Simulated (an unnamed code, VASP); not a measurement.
# One calculation of Rh, two programs

```xyz
2
Lattice="2.2298 0.0000 0.0000 -1.1149 1.9311 0.0000 0.0000 0.0000 4.0770" Properties=species:S:1:pos:R:3 pbc="T T T"
Rh    0.0000    1.2874    2.0385
Rh    1.1149    0.6437    2.0385
```

Alike in both runs: task relaxation of cell and atoms; functional PBE; k mesh 12 × 12 × 4; occupations gaussian, width 0.1 eV; no spin polarisation.

|  | VASP | unnamed code |
| --- | --- | --- |
| version | VASP 6.6.1 | unnamed code |
| potentials or method | VASP PAW PBE potentials, release 64 (Rh_pv), cutoff 500 eV | scalar-relativistic, plane waves, PAW |
| valence electrons in the cell | 30 | 34 |

```tsv
	VASP	unnamed code	unnamed code less VASP
gap on the k mesh at the Fermi level, each at its own relaxed structure (eV)	none	none	-
relaxed volume (Å³/atom)	15.70	19.55	+3.852
relaxed cell length with the largest relative difference (Å)	3.708	4.271	+0.5628
```

A gap of «none» marks a metal or a gap that the smearing closes. One of these differences is far larger than is usual between the two programs; its cause wasn't traced. VASP's potentials hold 30 valence electrons a cell and the unnamed code's 34, so a difference there can come from the potentials and not from the codes.

The k mesh is coarse, so the values compare programs but aren't converged. Noted on VASP's run: the volume moved by over 15 %.

Cost of the runs:

|  | VASP | unnamed code |
| --- | --- | --- |
| wall time | not given | 49 s |
| run on | 1 core | 1 thread |
| processor | Intel Xeon Platinum 8488C (Sapphire Rapids) | Arm Neoverse V2 |
| launch command | `mpirun -np 1 vasp_std > vasp.out` | `dft run input.yaml --threads 1 --pin off --max-ram 2560MiB --backend cpu --events-out ev --progress --plain --runs-dir out` |

Each run was timed once on a shared host, so it is rough. The unnamed code's time covers its whole relaxation, of 34 steps. The unnamed code was a development build.
